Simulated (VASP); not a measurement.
Runs of VASP 6.6.1 on ZrTeSe. The structure is that of space group P3m1 (No. 156), or close to it. The cells are those of the table. 

| cell | k mesh | gap on the mesh (eV) | largest force (eV/Å) |
| --- | --- | --- | --- |
| a = 3.828, b = 3.828, c = 32.000 Å, angles 90.0, 90.0, 120.0°, 3 atoms | 12 × 12 × 1 | none | 0.02 |
| a = 3.821, b = 3.821, c = 32.000 Å, angles 90.0, 90.0, 120.0°, 3 atoms | 6 × 6 × 1 | none | (a) |
| a = 3.828, b = 3.828, c = 24.313 Å, angles 90.0, 90.0, 120.0°, 3 atoms | 9 × 9 × 1 | none | 0.01 |
| a = 3.821, b = 3.821, c = 32.000 Å, angles 90.0, 90.0, 120.0°, 3 atoms | 12 × 12 × 1 | none | 0.01 |

Alike in all rows: task single point; level PBE+D3(BJ); potentials or basis VASP PAW PBE potentials, release 64 (Zr_sv, Se, Te); no spin polarisation; cutoff (eV) 400; smearing gaussian 0.1 eV.

Fill in the values left out.

(a) 0.04.

Caveats: spin-orbit coupling is left out, which moves the levels of the heavy elements.

A k mesh can miss the band edges, and the runs leave out spin-orbit coupling on Se, Te, Zr.

A gap of «none» marks levels without a gap at the run's occupations.

Run times: 4 timed runs behind this (PBE+D3(BJ) single point; inputs of 3 atoms) took 62 s to 2.2 min of wall time each, on one MPI rank of AMD EPYC 9R45 (Zen 5). Launch command: `mpirun -np 1 vasp_std > vasp.out`. The hosts were shared with other jobs, which can slow a run.
